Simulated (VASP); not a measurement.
# AlCu3 (Pm-3m) in VASP: further runs

AlCu3 is run at these levels: PBEsol; tasks: single point, relaxation of cell and atoms.

All numbers are computed with VASP 6.6.1; they aren't measurements. Logs are shortened: lines on timing, memory, paths and dates and some standing lists are left out, and cuts for length are marked.

## 1. The cell of the first run

The structure is cubic, space group Pm-3m (No. 221). Conventional cell: a = 3.631 Å, b = 3.631 Å, c = 3.631 Å, α = 90.00°, β = 90.00°, γ = 90.00°. Within 3.4 Å of Al (site symmetry m-3m) lie 12 Cu at 2.57 Å. Cu (site symmetry 4/mmm) has 4 Al at 2.57 Å and 8 Cu at 2.57 Å within 3.4 Å.

## 2. Single point, PBEsol

INCAR

```
SYSTEM = AlCu3
PREC = Accurate ; ENCUT = 600
EDIFF = 1E-6 ; ISMEAR = 0
SIGMA = 0.05 ; LREAL = .FALSE.
LASPH = .TRUE. ; NELM = 120
ALGO = Normal ; ISIF = 2
LWAVE = .FALSE. ; LCHARG = .FALSE.
GGA = PS ; NBANDS = 26
GGA_COMPAT = .FALSE.
```

KPOINTS

```
Automatic mesh
0
G
  6 6 6
  0 0 0
```

POSCAR

```
AlCu3
1.0
    3.6314798987      0.0000000000      0.0000000000
    0.0000000000      3.6314798987      0.0000000000
    0.0000000000      0.0000000000      3.6314798987
Al Cu
1 3
Direct
    0.0000000000      0.0000000000      0.0000000000
    0.0000000000      0.5000000000      0.5000000000
    0.5000000000      0.0000000000      0.5000000000
    0.5000000000      0.5000000000      0.0000000000
```

Potentials or basis: VASP PAW PBE potentials, release 64 (Al, Cu).

Command:

```console
$ cat potpaw_PBE.64/Al/POTCAR potpaw_PBE.64/Cu/POTCAR > POTCAR
$ mpirun -np 1 vasp_std > vasp.out
```

OUTCAR:

```text
SYSTEM = AlCu3
   PREC = Accurate
   ENCUT = 600
   EDIFF = 1E-6
   ISMEAR = 0
   LREAL = .FALSE.
   LASPH = .TRUE.
   NELM = 120
   ISIF = 2
   GGA = PS

 ion  position               nearest neighbor table
   1  0.000  0.000  0.000-   2 2.57   3 2.57   4 2.57   2 2.57   3 2.57   2 2.57   4 2.57   2 2.57
                             3 2.57   4 2.57   3 2.57   4 2.57
   2  0.000  0.500  0.500-   1 2.57   3 2.57   4 2.57   1 2.57   4 2.57   1 2.57   3 2.57   1 2.57
                             3 2.57   4 2.57   4 2.57   3 2.57
   3  0.500  0.000  0.500-   1 2.57   2 2.57   4 2.57   1 2.57   4 2.57   2 2.57   4 2.57   4 2.57
                             1 2.57   2 2.57   1 2.57   2 2.57
   4  0.500  0.500  0.000-   1 2.57   2 2.57   3 2.57   2 2.57   3 2.57   1 2.57   3 2.57   3 2.57
                             1 2.57   2 2.57   2 2.57   1 2.57

  LATTYP: Found a simple cubic cell.
 ALAT       =     3.6314798987

  Lattice vectors:

 A1 = (   3.6314798987,   0.0000000000,   0.0000000000)
 A2 = (   0.0000000000,   3.6314798987,   0.0000000000)
 A3 = (   0.0000000000,   0.0000000000,   3.6314798987)

Analysis of symmetry for initial positions (statically):
=====================================================================
 Subroutine PRICEL returns:
 Original cell was already a primitive cell.

 Routine SETGRP: Setting up the symmetry group for a
 simple cubic supercell.

 Subroutine GETGRP returns: Found 48 space group operations
 (whereof 48 operations were pure point group operations)
 out of a pool of 48 trial point group operations.

The static configuration has the point symmetry O_h .

Analysis of symmetry for dynamics (positions and initial velocities):
=====================================================================
 Subroutine PRICEL returns:
 Original cell was already a primitive cell.

 Routine SETGRP: Setting up the symmetry group for a
 simple cubic supercell.

 Subroutine GETGRP returns: Found 48 space group operations
 (whereof 48 operations were pure point group operations)
 out of a pool of 48 trial point group operations.

The dynamic configuration has the point symmetry O_h .

 Subroutine INISYM returns: Found 48 space group operations
 (whereof 48 operations are pure point group operations),
 and found     1 'primitive' translations

----------------------------------------------------------------------------------------

                                     Primitive cell

  volume of cell :      47.8907

  direct lattice vectors                    reciprocal lattice vectors
     3.631479899  0.000000000  0.000000000     0.275369829  0.000000000  0.000000000
[... 90 lines left out ...]
   NFREE  =      0    steps in history (QN), initial steepest desc. (CG)
   ISIF   =      2    stress and relaxation
   ISYM   =      2    0-nonsym 1-usesym 2-fastsym
   POTIM  = 0.5000    time-step for ionic-motion
   TEBEG  =    0.0;   TEEND  =   0.0 temperature during run
   PSTRESS=    0.0 pullay stress
   NELECT =      36.0000    total number of electrons
   NUPDOWN=      -1.0000    fix difference up-down
   EMIN   =  10.00;   EMAX   =-10.00  energy-range for DOS
   EFERMI =   0.00;   METHOD = LEGACY
   ISMEAR =     0;   SIGMA  =   0.05  broadening in eV -4-tet -1-fermi 0-gaus
   EFERMI_NEDOS =   21; number of points for ismear=-14 and -15
   IALGO  =     38    algorithm
   IMIX   =      4    mixing-type and parameters
     AMIX     =   0.40;   BMIX     =  1.00
     AMIX_MAG =   1.60;   BMIX_MAG =  1.00
  volume/ion in A,a.u.               =      11.97        80.80
  Fermi-wavevector in a.u.,A,eV,Ry     =   1.488534  2.812921 30.146874  2.215733
  Thomas-Fermi vector in A             =   2.601556
   LORBIT       =      0    0 simple, 1 ext, 2 COOP (PROOUT), +10 PAW based schemes
   GGA     = PS    functional components
   LHFCALC =     F    Hartree Fock is set to
   AEXX    =    0.0000 exact exchange contribution
   IVDW    =     0    specifies the selected vdW correction
   LEPSILON=     F    determine dielectric tensor
   LRPA    =     F    only Hartree local field effects (RPA)
 non-spin polarized calculation
 Gauss-broadening in eV      SIGMA  =   0.05
  energy-cutoff  :      600.00
  volume of cell :       47.89
 maximum number of plane-waves:      1628
 NGX is ok and might be reduce to    30

 number of electron      35.9999978 magnetization

 Free energy of the ion-electron system (eV)
  ---------------------------------------------------
  ext. energy  EPLUGINS =         0.00000000
  ---------------------------------------------------
  free energy    TOTEN  =       -17.80583240 eV

  energy without entropy =      -17.80333571  energy(sigma->0) =      -17.80458405

 E-fermi :   8.8052     XC(G=0): -12.5033

 val. band max:        8.3337052916   @ k =   0.0000   0.0000   0.0000
 cond. band min:       8.8290642123   @ k =   0.3333   0.1667   0.0000
 fundamental gap:      0.4953589207
 Fermi energy:         8.8052173985

 k-point     1 :       0.0000    0.0000    0.0000
  band No.  band energies     occupation
      1      -2.0962      2.00000
      2       3.2064      2.00000
      3       3.7696      2.00000
      4       3.7696      2.00000
      5       4.0468      2.00000
      6       4.0468      2.00000
[... 569 lines left out ...]
     25      25.3585      0.00000
     26      26.5904      0.00000

------------------------ aborting loop because EDIFF is reached ----------------------------------------

  FORCE on cell =-STRESS in cart. coord.  units (eV):
  Direction    XX          YY          ZZ          XY          YZ          ZX
  --------------------------------------------------------------------------------------
  -------------------------------------------------------------------------------------
  Total        0.1936656      0.1936656      0.1936656      0.0000000      0.0000000      0.0000000
  in kB        6.4790623      6.4790623      6.4790623      0.0000000      0.0000000      0.0000000
  external PRESSURE =       6.4790623 kB  Pullay stress =       0.0000000 kB

 VOLUME and BASIS-vectors are now :
 -----------------------------------------------------------------------------
  energy-cutoff  :      600.00
  volume of cell :       47.89
      direct lattice vectors                 reciprocal lattice vectors
     3.631479899  0.000000000  0.000000000     0.275369829  0.000000000  0.000000000
     0.000000000  3.631479899  0.000000000     0.000000000  0.275369829  0.000000000
     0.000000000  0.000000000  3.631479899     0.000000000  0.000000000  0.275369829

 POSITION                                       TOTAL-FORCE (eV/Angst)
 -----------------------------------------------------------------------------------
      0.00000      0.00000      0.00000         0.000000      0.000000      0.000000
      0.00000      1.81574      1.81574         0.000000      0.000000      0.000000
      1.81574      0.00000      1.81574         0.000000      0.000000      0.000000
      1.81574      1.81574      0.00000         0.000000      0.000000      0.000000
 -----------------------------------------------------------------------------------
    total drift:                                0.000000      0.000000     -0.000000

  FREE ENERGIE OF THE ION-ELECTRON SYSTEM (eV)
  ---------------------------------------------------
  free  energy   TOTEN  =       -17.8058323963 eV

  energy  without entropy=      -17.8033357078  energy(sigma->0) =      -17.80458405
```

OSZICAR:

```text
N       E                     dE             d eps       ncg     rms          rms(c)
DAV:   1     0.255766774489E+03    0.25577E+03   -0.17261E+04  1088   0.244E+03
DAV:   2    -0.363264564360E+01   -0.25940E+03   -0.24796E+03  1040   0.365E+02
DAV:   3    -0.221876283352E+02   -0.18555E+02   -0.17669E+02  1156   0.139E+02
DAV:   4    -0.226067561850E+02   -0.41913E+00   -0.41814E+00  1546   0.234E+01
DAV:   5    -0.226124514123E+02   -0.56952E-02   -0.56944E-02  1622   0.224E+00    0.183E+01
DAV:   6    -0.213673303338E+02    0.12451E+01   -0.47433E+01  1224   0.173E+02    0.120E+01
DAV:   7    -0.178571265120E+02    0.35102E+01   -0.11763E+01  1260   0.806E+01    0.929E-01
DAV:   8    -0.178374272550E+02    0.19699E-01   -0.51108E-01  1526   0.113E+01    0.132E+00
DAV:   9    -0.178057517224E+02    0.31676E-01   -0.61678E-02  1342   0.567E+00    0.722E-02
DAV:  10    -0.178059322997E+02   -0.18058E-03   -0.26761E-03  1436   0.725E-01    0.805E-02
DAV:  11    -0.178058338267E+02    0.98473E-04   -0.45204E-04  1400   0.471E-01    0.206E-02
DAV:  12    -0.178058329472E+02    0.87954E-06   -0.34638E-05  1548   0.102E-01    0.479E-03
DAV:  13    -0.178058323963E+02    0.55083E-06   -0.14978E-06   762   0.253E-02
   1 F= -.17805832E+02 E0= -.17804584E+02  d E =-.249669E-02
```

It took 24 s on 1 thread of Intel Xeon 8481C, shared host; peak memory 0.18 GiB.

What came out:

* Free energy: -17.8058 eV
* Pressure: 0.6 GPa
* Band gap on the k mesh: zero (bands 18 and 19 overlap by 5.54 eV)

Caveat: the PAW data sets were made with another functional, which shifts forces and pressure a little.

## 3. Single point, PBEsol

This run uses another cell than the first one, of 23.50 Å³/atom.

INCAR

```
SYSTEM = AlCu3
ALGO     = Normal         ! electronic algorithm
EDIFF    = 1E-6           ! SCF threshold, eV
ENCUT    = 600            ! plane-wave cutoff, eV
GGA      = PS             ! functional
GGA_COMPAT= .FALSE.      
ISIF     = 2              ! what is computed and relaxed
ISMEAR   = 0              ! smearing method
LASPH    = .TRUE.         ! aspherical terms in the spheres
LCHARG   = .FALSE.        ! write CHGCAR
LREAL    = .FALSE.        ! projectors in reciprocal space
LWAVE    = .FALSE.        ! write WAVECAR
NBANDS   = 26             ! bands
NELM     = 120            ! most SCF steps
PREC     = Accurate       ! precision mode
SIGMA    = 0.05           ! smearing width, eV
```

KPOINTS

```
k-points
0
G
  5 5 5
  0 0 0
```

POSCAR

```
AlCu3
1.0
    4.5470125722      0.0000000000      0.0000000000
    0.0000000000      4.5470125722      0.0000000000
    0.0000000000      0.0000000000      4.5470125722
Al Cu
1 3
Direct
    0.0000000000      0.0000000000      0.0000000000
    0.5000000000      0.0000000000      0.0000000000
    0.0000000000      0.0000000000      0.5000000000
    0.0000000000      0.5000000000      0.0000000000
```

Potentials or basis: VASP PAW PBE potentials, release 64 (Al, Cu).

Command:

```console
$ cat potpaw_PBE.64/Al/POTCAR potpaw_PBE.64/Cu/POTCAR > POTCAR
$ mpirun -np 1 vasp_std > vasp.out
```

OUTCAR:

```text
SYSTEM = AlCu3
   EDIFF = 1E-6
   ENCUT = 600
   GGA = PS
   ISIF = 2
   ISMEAR = 0
   LASPH = .TRUE.
   LREAL = .FALSE.
   NELM = 120
   PREC = Accurate

 ion  position               nearest neighbor table
   1  0.000  0.000  0.000-   2 2.27   3 2.27   4 2.27   3 2.27   4 2.27   2 2.27
   2  0.500  0.000  0.000-   1 2.27   1 2.27
   3  0.000  0.000  0.500-   1 2.27   1 2.27
   4  0.000  0.500  0.000-   1 2.27   1 2.27

  LATTYP: Found a simple cubic cell.
 ALAT       =     4.5470125722

  Lattice vectors:

 A1 = (   4.5470125722,   0.0000000000,   0.0000000000)
 A2 = (   0.0000000000,   4.5470125722,   0.0000000000)
 A3 = (   0.0000000000,   0.0000000000,   4.5470125722)

Analysis of symmetry for initial positions (statically):
=====================================================================
 Subroutine PRICEL returns:
 Original cell was already a primitive cell.

 Routine SETGRP: Setting up the symmetry group for a
 simple cubic supercell.

 Subroutine GETGRP returns: Found 48 space group operations
 (whereof 48 operations were pure point group operations)
 out of a pool of 48 trial point group operations.

The static configuration has the point symmetry O_h .

Analysis of symmetry for dynamics (positions and initial velocities):
=====================================================================
 Subroutine PRICEL returns:
 Original cell was already a primitive cell.

 Routine SETGRP: Setting up the symmetry group for a
 simple cubic supercell.

 Subroutine GETGRP returns: Found 48 space group operations
 (whereof 48 operations were pure point group operations)
 out of a pool of 48 trial point group operations.

The dynamic configuration has the point symmetry O_h .

 Subroutine INISYM returns: Found 48 space group operations
 (whereof 48 operations are pure point group operations),
 and found     1 'primitive' translations

----------------------------------------------------------------------------------------

[... 100 lines left out ...]
     AMIX     =   0.40;   BMIX     =  1.00
     AMIX_MAG =   1.60;   BMIX_MAG =  1.00
  volume/ion in A,a.u.               =      23.50       158.60
  Fermi-wavevector in a.u.,A,eV,Ry     =   1.188820  2.246544 19.229025  1.413293
  Thomas-Fermi vector in A             =   2.324941
   LORBIT       =      0    0 simple, 1 ext, 2 COOP (PROOUT), +10 PAW based schemes
   GGA     = PS    functional components
   LHFCALC =     F    Hartree Fock is set to
   AEXX    =    0.0000 exact exchange contribution
   IVDW    =     0    specifies the selected vdW correction
   LEPSILON=     F    determine dielectric tensor
   LRPA    =     F    only Hartree local field effects (RPA)
 non-spin polarized calculation
 Gauss-broadening in eV      SIGMA  =   0.05
  energy-cutoff  :      600.00
  volume of cell :       94.01
 maximum number of plane-waves:      3153
   NGX = 19   NGY = 19   NGZ = 19

 number of electron      35.9999984 magnetization

 Free energy of the ion-electron system (eV)
  ---------------------------------------------------
  ext. energy  EPLUGINS =         0.00000000
  ---------------------------------------------------
  free energy    TOTEN  =       -12.26417854 eV

  energy without entropy =      -12.26011790  energy(sigma->0) =      -12.26214822

 E-fermi :   1.5899     XC(G=0):  -8.7610

 val. band max:        1.5593818484   @ k =   0.4000   0.2000   0.2000
 cond. band min:       1.7563111208   @ k =   0.4000   0.2000   0.2000
 fundamental gap:      0.1969292724
 Fermi energy:         1.5899116815

 k-point     1 :       0.0000    0.0000    0.0000
  band No.  band energies     occupation
      1      -5.8409      2.00000
      2      -1.2284      2.00000
      3      -1.2052      2.00000
      4      -1.2052      2.00000
      5      -1.2052      2.00000
      6      -0.8291      2.00000
[... 279 lines left out ...]
     25       9.6651      0.00000
     26      12.4966      0.00000

------------------------ aborting loop because EDIFF is reached ----------------------------------------

  FORCE on cell =-STRESS in cart. coord.  units (eV):
  Direction    XX          YY          ZZ          XY          YZ          ZX
  --------------------------------------------------------------------------------------
  -------------------------------------------------------------------------------------
  Total       -0.0309727     -0.0309727     -0.0309727      0.0000000      0.0000000     -0.0000000
  in kB       -0.5278513     -0.5278513     -0.5278513      0.0000000      0.0000000     -0.0000000
  external PRESSURE =      -0.5278513 kB  Pullay stress =       0.0000000 kB

 VOLUME and BASIS-vectors are now :
 -----------------------------------------------------------------------------
  energy-cutoff  :      600.00
  volume of cell :       94.01
      direct lattice vectors                 reciprocal lattice vectors
     4.547012572  0.000000000  0.000000000     0.219924617  0.000000000  0.000000000
     0.000000000  4.547012572  0.000000000     0.000000000  0.219924617  0.000000000
     0.000000000  0.000000000  4.547012572     0.000000000  0.000000000  0.219924617

 POSITION                                       TOTAL-FORCE (eV/Angst)
 -----------------------------------------------------------------------------------
      0.00000      0.00000      0.00000         0.000000      0.000000      0.000000
      2.27351      0.00000      0.00000         0.000000      0.000000      0.000000
      0.00000      0.00000      2.27351         0.000000      0.000000      0.000000
      0.00000      2.27351      0.00000         0.000000      0.000000      0.000000
 -----------------------------------------------------------------------------------
    total drift:                                0.000000      0.000000     -0.000000

  FREE ENERGIE OF THE ION-ELECTRON SYSTEM (eV)
  ---------------------------------------------------
  free  energy   TOTEN  =       -12.2641785440 eV

  energy  without entropy=      -12.2601178999  energy(sigma->0) =      -12.26214822
```

OSZICAR:

```text
N       E                     dE             d eps       ncg     rms          rms(c)
DAV:   1     0.257195991448E+03    0.25720E+03   -0.16388E+04   520   0.188E+03
DAV:   2     0.110421446877E+01   -0.25609E+03   -0.24427E+03   520   0.327E+02
DAV:   3    -0.148915962148E+02   -0.15996E+02   -0.15371E+02   602   0.125E+02
DAV:   4    -0.153649573979E+02   -0.47336E+00   -0.47154E+00   746   0.217E+01
DAV:   5    -0.153775460755E+02   -0.12589E-01   -0.12587E-01   796   0.255E+00    0.148E+01
DAV:   6    -0.157935322630E+02   -0.41599E+00   -0.50114E+01   552   0.153E+02    0.120E+01
DAV:   7    -0.123131419439E+02    0.34804E+01   -0.13225E+01   632   0.718E+01    0.181E+00
DAV:   8    -0.123002198189E+02    0.12922E-01   -0.11612E+00   752   0.176E+01    0.157E+00
DAV:   9    -0.122662779324E+02    0.33942E-01   -0.22666E-01   640   0.985E+00    0.358E-01
DAV:  10    -0.122641561228E+02    0.21218E-02   -0.14977E-02   702   0.228E+00    0.803E-02
DAV:  11    -0.122642609992E+02   -0.10488E-03   -0.65020E-04   636   0.295E-01    0.848E-02
DAV:  12    -0.122641713816E+02    0.89618E-04   -0.54468E-04   670   0.453E-01    0.122E-02
DAV:  13    -0.122641785624E+02   -0.71808E-05   -0.44292E-05   594   0.532E-02    0.118E-02
DAV:  14    -0.122641785440E+02    0.18405E-07   -0.37678E-06   562   0.253E-02
   1 F= -.12264179E+02 E0= -.12262148E+02  d E =-.406064E-02
```

stdout:

```text
POSCAR found type information on POSCAR AlCu
 POSCAR found :  2 types and       4 ions
 scaLAPACK will be used
 -----------------------------------------------------------------------------
|                                                                             |
|                                                                             |
|     You enforced a specific xc type in the INCAR file but a different       |
|     I HOPE YOU KNOW WHAT YOU ARE DOING!                                     |
|                                                                             |
 -----------------------------------------------------------------------------

 LDA part: xc-table for (Slater+PW92), standard interpolation
 POSCAR, INCAR and KPOINTS ok, starting setup
 FFT: planning ... GRIDC
 FFT: planning ... GRID_SOFT
 FFT: planning ... GRID
 WAVECAR not read
 entering main loop
```

Run time: 42 s. Hardware: 1 thread of Intel Xeon 8481C, shared host; peak memory 0.2 GiB.

What came out:

- Free energy: -12.2642 eV
- Pressure: -0.1 GPa
- Band gap on the k mesh: zero (bands 18 and 19 overlap by 1.41 eV)

Caveat: the PAW data sets were made with another functional, which shifts forces and pressure a little.

(Continued in part 2 of 2.)

The gap in the log of VASP goes by the Fermi energy; the results here count the filled bands.